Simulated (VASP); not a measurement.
Write the native input for VASP 6.6.1 that does the following.

```
Task                   : single point
Functional             : r2SCAN
Potentials or basis    : VASP PAW PBE potentials, release 64 (Li_sv, H)
Cutoff                 : 520 eV
k mesh                 : 2 × 2 × 2
Occupations            : fermi-dirac, width 0.05 eV
Spin                   : no spin polarisation
Dipole correction      : no
Further INCAR settings : LREAL = Auto; ALGO = Normal; EDIFF = 1e-06; NBANDS = 38
```

System: Li16H (a cell with a defect).

```
Li H
1.0
     6.98000    0.00000    0.00000
     0.00000    6.98000    0.00000
     0.00000    0.00000    6.98000
Li H
16 1
Direct
  0.98024 0.04672 0.03499
  0.53658 0.96238 0.96987
  0.00042 0.46754 0.97129
  0.00370 0.98249 0.49024
  0.25779 0.24946 0.23411
  0.47338 0.45499 0.98463
  0.49130 0.02559 0.48454
  0.75385 0.25199 0.23067
  0.00215 0.49047 0.49063
  0.23410 0.76818 0.26463
  0.24640 0.21444 0.78968
  0.49185 0.49629 0.54054
  0.77652 0.75223 0.22754
  0.74291 0.24440 0.75256
  0.24364 0.79311 0.78662
  0.77275 0.79735 0.76026
  0.97347 0.13827 0.72609
```

These files were run (other wordings do the same):

POSCAR

```
Li16H
1.0
    6.9800000000      0.0000000000      0.0000000000
    0.0000000000      6.9800000000      0.0000000000
    0.0000000000      0.0000000000      6.9800000000
Li H
16 1
Direct
   -0.0197564470      0.0467191977      0.0349856734
    0.5365759312     -0.0376217765     -0.0301289398
    0.0004154728      0.4675358166     -0.0287106017
    0.0036962751     -0.0175071633      0.4902435530
    0.2577936963      0.2494555874      0.2341117479
    0.4733810888      0.4549856734     -0.0153724928
    0.4913037249      0.0255873926      0.4845415473
    0.7538538682      0.2519914040      0.2306733524
    0.0021489971      0.4904727794      0.4906303725
    0.2340974212      0.7681805158      0.2646275072
    0.2464040115      0.2144412607      0.7896848138
    0.4918481375      0.4962893983      0.5405444126
    0.7765186246      0.7522349570      0.2275358166
    0.7429083095      0.2443982808      0.7525644699
    0.2436389685      0.7931088825      0.7866189112
    0.7727507163      0.7973495702      0.7602578797
   -0.0265329513      0.1382664756      0.7260888252
```

INCAR.step1

```
SYSTEM = Li16H
PREC = Accurate
ENCUT = 520
ISMEAR = -1
SIGMA = 0.05
LREAL = Auto
LASPH = .TRUE.
NELM = 80
NBANDS = 38
GGA = PE
ALGO = Normal
EDIFF = 1E-4
LWAVE = .TRUE.
LCHARG = .FALSE.
```

INCAR.step2

```
SYSTEM = Li16H
PREC = Accurate
ENCUT = 520
EDIFF = 1E-6
ISMEAR = -1
SIGMA = 0.05
LREAL = Auto
LASPH = .TRUE.
NELM = 80
ALGO = Normal
ISIF = 2
LWAVE = .FALSE.
LCHARG = .FALSE.
METAGGA = R2SCAN
LMIXTAU = .TRUE.
NBANDS = 38
ISTART = 1
```

KPOINTS

```
regular mesh
0
G
  2 2 2
  0 0 0
```

Potentials or basis: VASP PAW PBE potentials, release 64 (Li_sv, H).

Launch:

```bash
$ cat potpaw_PBE.64/Li_sv/POTCAR potpaw_PBE.64/H/POTCAR > POTCAR
$ cp INCAR.step1 INCAR
$ mpirun -np 1 vasp_std > vasp.out
$ cp INCAR.step2 INCAR
$ mpirun -np 1 vasp_std > vasp.out
```

Results of the run:

The largest force is 0.790 eV/Å and the band gap on the k mesh is zero (an odd number of electrons rules out a gap without spin polarisation).

Caveat: the k points lie up to 0.45 Å⁻¹ apart, too coarse for converged energies and pressures of a metal; the atoms stand as in a frame of molecular dynamics; the PAW data sets were made with another functional, which shifts forces and pressure a little.

Wall time 13 min on 1 thread of Intel Xeon 8259CL, with other jobs on the host, peak memory 0.44 GiB.
